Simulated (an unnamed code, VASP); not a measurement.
Na in VASP and in the unnamed code

```xyz
3
Lattice="5.9667 0.0000 0.0000 -2.9833 5.1673 0.0000 0.0000 0.0000 3.5282" Properties=species:S:1:pos:R:3 pbc="T T T"
Na    2.9833    5.1673    0.0000
Na    0.0000    3.4449    1.7641
Na    2.9833    1.7224    1.7641
```

Alike in both runs: task single point; functional LDA; k mesh 7 × 7 × 10; occupations fermi-dirac, width 0.1 eV; no spin polarisation.

|  | VASP | unnamed code |
| --- | --- | --- |
| version | VASP 6.6.1 | unnamed code |
| potentials or method | VASP PAW LDA potentials, release 64 (Na_pv), cutoff 520 eV | plane waves (420 eV) with PAW, scalar-relativistic |
| valence electrons in the cell | 21 | 27 |

```tsv
	VASP	unnamed code	unnamed code less VASP
pressure (GPa)	-0.6	-0.6	+0.02
traceless stress, the component that is largest in VASP (GPa)	0.13	0.13	-0.001
```

LDA's correlation is that of Perdew and Zunger in VASP and of Perdew and Wang (1992) in the unnamed code. VASP's potentials hold 21 valence electrons a cell and the unnamed code's 27, so a difference there can come from the potentials and not from the codes.
